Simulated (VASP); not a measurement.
The system is MgSe.

```
Mg Se
1.0
     4.09359    0.00000    0.00000
    -2.04679    3.54515    0.00000
     0.00000    0.00000    6.99316
Mg Se
2 2
Direct
  0.33333 0.66667 0.00391
  0.66667 0.33333 0.50391
  0.33333 0.66667 0.37109
  0.66667 0.33333 0.87109
```

This cell differs from its parent crystal: epitaxial xy strain -3.1%.

Base run:

* Program: VASP 6.6.1
* Functional: PBE
* Potentials or basis: VASP PAW PBE potentials, release 64 (Mg, Se)
* Cutoff: 600 eV
* k mesh: 12 × 12 × 4
* Occupations: fermi-dirac, width 0.02 eV
* Spin: no spin polarisation

Its results: band gap on the k mesh 2.69 eV; pressure 3.0 GPa.

Problem. The run is repeated on the same cell with these changes: functional from PBE to r2SCAN; cutoff from 600 eV to 660 eV; occupations from fermi-dirac, width 0.02 eV to gaussian, width 0.01 eV. What comes out?

Solution. Band gap on the k mesh 3.37 eV; pressure 1.7 GPa.

Caveats: the PAW data sets were made with another functional, which shifts forces and pressure a little (at least some runs).

A k mesh can miss the band edges.

Wall time of the runs with 4 atoms in the input: PBE single point, 38 s; r2SCAN single point, 3.2 min. They ran on one MPI rank of Intel Xeon 6975P-C (Granite Rapids). Launch command: `mpirun -np 1 vasp_std > vasp.out`. The times give a sense of scale, and aren't a controlled comparison. The hosts were shared with other jobs.
